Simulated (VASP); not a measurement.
# C: single point with PBE+D3(BJ)

C, a slab with vacuum:

```xyz
2
Lattice="2.4164 0.0000 0.0000 -1.2082 2.1353 0.0000 0.0000 0.0000 26.0024" Properties=species:S:1:pos:R:3 pbc="T T T"
C     1.2082    0.7097   13.0012
C     0.0000    1.4257   13.0012
```

This cell differs from its parent crystal: strain along x -0.020, then relaxed in part.

```json
{
 "Program": "VASP 6.6.1",
 "Task": "single point",
 "Functional": "PBE",
 "Dispersion": "D3(BJ)",
 "Potentials or basis": "VASP PAW PBE potentials, release 64 (C)",
 "Cutoff": "520 eV",
 "k mesh": "21 × 21 × 1",
 "Occupations": "gaussian, width 0.1 eV",
 "Spin": "no spin polarisation"
}
```

```
Dispersion energy per atom : -0.089 eV
```

Forces on the atoms (eV/Å):
```
C    0.000  0.003  0.000
C    0.000 -0.003  0.000
```

Run time: 110 s on 1 thread of Intel(R) Xeon(R) 6975P-C (Granite Rapids) (shared host), peak memory 0.33 GiB.

Caveat: the cell differs from its parent crystal (strain along x -0.020, then relaxed in part).
